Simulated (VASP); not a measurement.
Set up this calculation in VASP 6.6.1, as the native input.

```yaml
Task: single point
Functional: r2SCAN
Potentials_or_basis: VASP PAW PBE potentials, release 64 (Cu)
Cutoff: 520 eV
k_mesh: 26 × 26 × 26
Occupations: gaussian, width 0.1 eV
Spin: no spin polarisation
Dipole_correction: no
Further_INCAR_settings: ALGO = Normal; EDIFF = 1e-07; NBANDS = 12
```

Crystal: Cu.

```
Cu
1.0
    -1.44279    1.44279    1.37608
     1.44279   -1.44279    1.37608
     1.44279    1.44279   -1.37608
Cu
1
Direct
  0.00000 0.00000 0.00000
```

These files were run (other wordings do the same):

POSCAR

```
Cu
1.0
   -1.4427933200      1.4427933200      1.3760814500
    1.4427933200     -1.4427933200      1.3760814500
    1.4427933200      1.4427933200     -1.3760814500
Cu
1
Direct
    0.0000000000      0.0000000000      0.0000000000
```

INCAR.step1

```
SYSTEM = Cu
PREC = Accurate ; ENCUT = 520
ISMEAR = 0 ; SIGMA = 0.1
LREAL = .False. ; LASPH = .True.
NELM = 100 ; NBANDS = 12
GGA = PE ; ALGO = Normal
EDIFF = 1E-4 ; LWAVE = .True.
LCHARG = .False.
```

INCAR.step2

```
SYSTEM = Cu
PREC = Accurate ; ENCUT = 520
EDIFF = 1E-7 ; ISMEAR = 0
SIGMA = 0.1 ; LREAL = .False.
LASPH = .True. ; NELM = 100
ALGO = Normal ; ISIF = 2
LWAVE = .False. ; LCHARG = .False.
METAGGA = R2SCAN ; LMIXTAU = .True.
NBANDS = 12 ; ISTART = 1
```

KPOINTS

```
regular mesh
0
Gamma
  26 26 26
  0 0 0
```

Potentials or basis: VASP PAW PBE potentials, release 64 (Cu).

Run with:

```sh
$ cat potpaw_PBE.64/Cu/POTCAR > POTCAR
$ cp INCAR.step1 INCAR
$ mpirun -np 1 vasp_std > vasp.out
$ cp INCAR.step2 INCAR
$ mpirun -np 1 vasp_std > vasp.out
```

Results of the run:

```
Pressure               : 0.9 GPa
Band gap on the k mesh : zero (an odd number of electrons rules out a gap without spin polarisation)
```

Caveat: the PAW data sets were made with another functional, which shifts forces and pressure a little.

Wall time 6.2 min on 1 thread of Intel(R) Xeon(R) Platinum 8488C (Sapphire Rapids), on a shared host, peak memory 0.28 GiB.
